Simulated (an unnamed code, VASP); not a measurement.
## Two plane-wave programs on PbSe

```
CELL_PARAMETERS angstrom
2.19851 1.26931 3.59365
-2.19851 1.26931 3.59365
0.00000 -2.53862 3.59365
ATOMIC_POSITIONS crystal
Pb 0.00232 0.00232 0.00232
Se 0.49768 0.49768 0.49768
```

Alike in both runs: functional PBE; k mesh 12 × 12 × 12; occupations gaussian, width 0.02 eV; no spin polarisation.

The unnamed code relaxed the structure, and its values are those at the end. VASP's run is a single point on that final structure, the one shown.

|  | VASP | unnamed code |
| --- | --- | --- |
| version | VASP 6.6.1 | unnamed code |
| potentials or method | VASP PAW PBE potentials, release 64 (Pb_d, Se) | scalar-relativistic, plane waves, PAW |
| plane-wave cutoff (eV) | 520 | 420 |
| valence electrons in the cell | 20 | 30 |

|  | VASP | unnamed code | unnamed code less VASP |
| --- | --- | --- | --- |
| gap on the k mesh at the Fermi level (eV) | 0.45 | 0.45 | -0.005 |
| least direct gap on the mesh (eV) | 0.45 | 0.45 | -0.005 |
| pressure (GPa) | 0.0 | 0.0 | +0.02 |
| rms of the force components (eV/Å) | 0.006 | 0.006 | -0.0006 |

With one functional, cell and mesh, what is left measures potentials, basis and numerics. VASP's potentials hold 20 valence electrons a cell and the unnamed code's 30, so a difference there can come from the potentials and not from the codes.

Spin-orbit coupling is off throughout.

Cost of the runs:

|  | unnamed code | VASP |
| --- | --- | --- |
| wall time | 151 s | not given |
| run on | 1 thread | 1 core |
| processor | Arm Neoverse N1 | Intel Xeon Platinum 8488C (Sapphire Rapids) |
| launch command | `dft run input.yaml --threads 1 --pin off --max-ram 2560MiB --backend cpu --events-out ev --progress --plain --runs-dir out` | `mpirun -np 1 vasp_std > vasp.out` |

Each run was timed once on a shared host, so it is rough. The unnamed code's time covers its whole relaxation, of 4 steps. The unnamed code was a development build.
